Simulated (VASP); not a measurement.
Here is a VASP 6.6.1 calculation.

File INCAR:

```
ALGO = Normal
EDIFF = 1E-8
ENCUT = 400
GGA = PE
GGA_COMPAT = F
ISIF = 2
ISMEAR = -1
LASPH = T
LCHARG = F
LEFG = T
LREAL = F
LWAVE = F
NBANDS = 16
NELM = 120
PREC = Accurate
SIGMA = 0.05
```

File KPOINTS:

```
k-points
0
Gamma
  11 11 11
```

Contents of POSCAR:

```
GaAs
1.0
    0.0848055000      2.8692527500      2.8692527500
    2.8692527500      0.0848055000      2.8692527500
    2.8692527500      2.8692527500      0.0848055000
Ga As
1 1
Direct
    0.0000000000      0.0000000000      0.0000000000
    0.7500000000      0.7500000000      0.7500000000
```

Potentials or basis: VASP PAW PBE potentials, release 64 (Ga_d, As).

Launch:

```console
$ cat potpaw_PBE.64/Ga_d/POTCAR potpaw_PBE.64/As/POTCAR > POTCAR
$ mpirun -np 1 vasp_std > vasp.out
```

**Question.** Estimate the band gap on the k mesh.

**Answer.** 0.44 eV.

**Question.** Estimate the largest force.

**Answer.** 0.348 eV/Å.

Electric field gradients, principal values (V/Å²):
| atom | least | middle | greatest (by size) |
| --- | --- | --- | --- |
| 1 Ga | -12.561 | -12.561 | 25.122 |
| 2 As | -12.654 | -12.654 | 25.308 |

Caveat: the cell differs from its parent crystal (equal xy, yz and zx shear strains of +3 %); semilocal functionals underestimate gaps, and a narrow one can read as zero; without QUAD_EFG the Cq values of the log hold for a quadrupole moment of 1 mb, not for the nuclei. A k mesh can miss the band edges.

Time and hardware: the VASP run behind this (2 atoms in its input) took 46 s of wall time on one MPI rank of Intel Xeon Platinum 8559C (Emerald Rapids). The host was shared with other jobs.
